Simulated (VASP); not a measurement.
Write the native input for VASP 6.6.1 that does the following.

* Task: single point
* Functional: PBE
* Potentials or basis: VASP PAW PBE potentials, release 64 (Si, Br)
* Cutoff: 500 eV
* k mesh: 5 × 5 × 5
* Occupations: gaussian, width 0.2 eV
* Spin: no spin polarisation
* Dipole correction: no
* Further INCAR settings: ALGO = Normal; EDIFF = 1e-06; NBANDS = 18

The structure of Si3Br lies in POSCAR:

```
Si3Br
1.0
    4.2184890200      0.0000000000      0.0000000000
    0.0000000000      4.2184890200      0.0000000000
    0.0000000000      0.0000000000      4.2184890200
Si Br
3 1
Direct
    0.0000000000      0.5000000000      0.5000000000
    0.5000000000      0.0000000000      0.5000000000
    0.5000000000      0.5000000000      0.0000000000
    0.0000000000      0.0000000000      0.0000000000
```

The cell was generated, and may not be a known phase.

One way to write it, as run:

INCAR

```
PREC = Accurate
ENCUT = 500
EDIFF = 1E-6
ISMEAR = 0
SIGMA = 0.2
LREAL = False
LASPH = True
NELM = 120
ALGO = Normal
ISIF = 2
LWAVE = False
LCHARG = False
GGA = PE
NBANDS = 18
GGA_COMPAT = False
```

KPOINTS

```
Automatic mesh
0
Gamma
  5 5 5
```

Potentials or basis: VASP PAW PBE potentials, release 64 (Si, Br).

The run is started by

```console
$ cat potpaw_PBE.64/Si/POTCAR potpaw_PBE.64/Br/POTCAR > POTCAR
$ mpirun -np 1 vasp_std > vasp.out
```

It gave:

```
Pressure               : -0.3 GPa
Band gap on the k mesh : zero (an odd number of electrons rules out a gap without spin polarisation)
```

Caveat: an odd number of electrons without spin polarisation forces a metal; a magnetic or distorted state may lie lower.

Wall time 11 s on 1 thread of Intel Xeon 8481C (shared host), peak memory 0.17 GiB.
